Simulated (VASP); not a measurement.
A run of VASP 6.6.1 is set up as follows.

The input INCAR:

```
PREC     = Accurate       # precision mode
ENCUT    = 520            # plane-wave cutoff, eV
EDIFF    = 1E-6           # SCF threshold, eV
ISMEAR   = 0              # smearing method
SIGMA    = 0.15           # smearing width, eV
LREAL    = False          # projectors in reciprocal space
LASPH    = True           # aspherical terms in the spheres
NELM     = 60             # most SCF steps
ALGO     = Fast           # electronic algorithm
ISIF     = 2              # what is computed and relaxed
LWAVE    = False          # write WAVECAR
LCHARG   = False          # write CHGCAR
GGA      = PS             # functional
NBANDS   = 17             # bands
```

The input KPOINTS:

```
Automatic mesh
0
Gamma
  12 12 8
```

File POSCAR:

```
Ca
1.0
    3.9799995206      0.0000000000      0.0000000000
   -1.9899997603      3.4467806919      0.0000000000
    0.0000000000      0.0000000000      6.5200000000
Ca
2
Direct
    0.3333333333      0.6666666667      0.2500000000
    0.6666666667      0.3333333333      0.7500000000
```

Potentials or basis: VASP PAW PBE potentials, release 64 (Ca_sv).

Launch:

```console
$ cat potpaw_PBE.64/Ca_sv/POTCAR > POTCAR
$ mpirun -np 1 vasp_std > vasp.out
```

Task: Predict the pressure.

Result: -1.4 GPa.

Task: Predict the band gap on the k mesh.

Result: Zero (bands 10 and 11 overlap by 0.52 eV).

Caveat: the PAW data sets were made with another functional, which shifts forces and pressure a little.

Run time: the PBEsol single point behind this (2 atoms in its input) took 3.1 min of wall time on one MPI rank of Intel Xeon 8481C. The host was shared with other jobs.
